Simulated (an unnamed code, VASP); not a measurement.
CaSe in VASP and in the unnamed code

INCAR

```
SYSTEM = CaSe
ALGO     = Normal         ! electronic algorithm
EDIFF    = 1E-7           ! SCF threshold, eV
ENCUT    = 520            ! plane-wave cutoff, eV
ISIF     = 2              ! what is computed and relaxed
ISMEAR   = 0              ! smearing method
LASPH    = .True.         ! aspherical terms in the spheres
LCHARG   = .True.         ! write CHGCAR
LELF     = .True.         ! ELF
LREAL    = .False.        ! projectors in reciprocal space
LVHAR    = .True.       
LWAVE    = .False.        ! write WAVECAR
NBANDS   = 15             ! bands
NELM     = 80             ! most SCF steps
PREC     = Accurate       ! precision mode
SIGMA    = 0.05           ! smearing width, eV
```

File KPOINTS:

```
k-points
0
Gamma
  9 9 9
  0 0 0
```

The input POSCAR:

```
CaSe
1.0
    0.0000000000      2.9702381052      2.9702381052
    2.9702381052      0.0000000000      2.9702381052
    2.9702381052      2.9702381052      0.0000000000
Ca Se
1 1
Direct
    0.0000000000      0.0000000000      0.0000000000
    0.5000000000      0.5000000000      0.5000000000
```

Input for the unnamed code:

```yaml
crystal:
  lattice:
    - [0.0, 2.9702381052, 2.9702381052]
    - [2.9702381052, 0.0, 2.9702381052]
    - [2.9702381052, 2.9702381052, 0.0]
  atoms:
    - { symbol: Ca, position: [0.0, 0.0, 0.0] }
    - { symbol: Se, position: [0.5, 0.5, 0.5] }
kpoints:
  mp_grid: { grid: [9, 9, 9] }
scf:
  occupations: { method: gaussian, width: 0.05 }
hamiltonian:
  xc: lda
  pseudopotentials: { kind: all_electron, lapw: { basis_error: 0.00025 } }
output:
  forces: true
  stress: true
  eigenvalues: true
accuracy: high
```

Alike in both runs: task single point; functional LDA; k mesh 9 × 9 × 9; occupations gaussian, width 0.05 eV; no spin polarisation.

|  | VASP | unnamed code |
| --- | --- | --- |
| version | VASP 6.6.1 | unnamed code |
| potentials or method | VASP PAW LDA potentials, release 64 (Ca_sv, Se), cutoff 520 eV | all-electron LAPW, scalar-relativistic |

```csv
,VASP,unnamed code,unnamed code less VASP
gap on the k mesh at the Fermi level (eV),1.93,1.95,+0.015
pressure (GPa),-3.5,-3.7,-0.21
```

LDA's correlation is that of Perdew and Zunger in VASP and of Perdew and Wang (1992) in the unnamed code. The unnamed code ran all-electron here, and VASP with PAW potentials.

Time and hardware:

|  | VASP | unnamed code |
| --- | --- | --- |
| wall time | not given | 7.2 s |
| run on | 1 core | 1 thread |
| processor | Intel Xeon Platinum 8488C (Sapphire Rapids) | Arm Neoverse V1 |
| launch command | `mpirun -np 1 vasp_std > vasp.out` | `dft run input.yaml --threads 1 --pin off --max-ram 2048MiB --backend cpu --events-out ev --progress --plain --runs-dir out` |

Each run was timed once on a shared host, so it is rough. A time includes anything else that the run computed. The unnamed code was a development build.
